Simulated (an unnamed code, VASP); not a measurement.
# One calculation of CrSiC, two programs

INCAR

```
SYSTEM = CrSiC
PREC     = Accurate       ! precision mode
ENCUT    = 520            ! plane-wave cutoff, eV
EDIFF    = 1E-6           ! SCF threshold, eV
ISMEAR   = -1             ! smearing method
SIGMA    = 0.1            ! smearing width, eV
LREAL    = .False.        ! projectors in reciprocal space
LASPH    = .True.         ! aspherical terms in the spheres
NELM     = 200            ! most SCF steps
ALGO     = Normal         ! electronic algorithm
ISIF     = 2              ! what is computed and relaxed
LWAVE    = .False.        ! write WAVECAR
LCHARG   = .False.        ! write CHGCAR
ISPIN    = 2              ! spin polarisation
MAGMOM   = 2.1 0 0        ! initial moments
LORBIT   = 11             ! projections on sites
LMAXMIX  = 4              ! l up to which the mixer works
GGA      = RE             ! functional
NBANDS   = 21             ! bands
ISYM     = 0            
GGA_COMPAT= .False.
```

KPOINTS

```
Automatic mesh
0
Gamma
  6 6 6
  0 0 0
```

POSCAR

```
CrSiC
1.0
    3.4462990000     -0.0679520000     -0.0328670000
   -1.7819980000      2.8952650000     -0.0238230000
   -0.0320590000     -0.0453410000      3.1331820000
Cr C Si
1 1 1
Direct
    0.0016220000      0.9934790000      0.9676560000
    0.6391750000      0.2989120000      0.5253690000
    0.2247110000      0.6080640000      0.5267620000
```

Input for the unnamed code:

```yaml
crystal:
  lattice:
    - [3.446299, -0.067952, -0.032867]
    - [-1.781998, 2.895265, -0.023823]
    - [-0.032059, -0.045341, 3.133182]
  atoms:
    - { symbol: Cr, position: [0.001622, 0.993479, 0.967656], spin: 2.1 }
    - { symbol: C, position: [0.639175, 0.298912, 0.525369] }
    - { symbol: Si, position: [0.224711, 0.608064, 0.526762] }
  symmetry: { detect: false }
kpoints:
  mp_grid: { grid: [6, 6, 6], shift: [0.0, 0.0, 0.0] }
magnetization:
  spin_polarized: true
scf:
  occupations: { method: fermi_dirac }
  initial_density: { chi_scale: 0.1 }
hamiltonian:
  pseudopotentials: { kind: paw }
  xc: revpbe
basis:
  ecutwfc: 420
output:
  forces: true
  stress: true
  eigenvalues: true
```

Alike in both runs: task single point; functional revPBE; k mesh 6 × 6 × 6; collinear spin.

|  | VASP | unnamed code |
| --- | --- | --- |
| version | VASP 6.6.1 | unnamed code |
| potentials or method | VASP PAW PBE potentials, release 64 (Cr_pv, C, Si), cutoff 520 eV | PAW plane waves |
| occupations | fermi-dirac, width 0.1 eV | fermi-dirac |
| valence electrons in the cell | 20 | 22 |

```tsv
	VASP	unnamed code	unnamed code less VASP
gap on the k mesh at the Fermi level (eV)	none	none	-
pressure (GPa)	19.3	19.5	+0.23
traceless stress, the component that is largest in VASP (GPa)	-8.01	-7.89	+0.123
rms of the force components (eV/Å)	2.518	2.519	+0.0014
net moment per atom (μB)	0.82	0.82	-0.002
size of the moment on the site where the two differ most (μB)	2.40	2.18	-0.223
```

VASP's potentials were made for PBE, not for revPBE. Site moments also hang on the region over which each program counts them. Atom by atom the forces differ by 0.010 eV/Å (rms over components). A gap of «none» marks a metal or a gap that the smearing closes. VASP's potentials hold 20 valence electrons a cell and the unnamed code's 22, so a difference there can come from the potentials and not from the codes.

The k mesh is coarse, so the values compare programs but aren't converged.
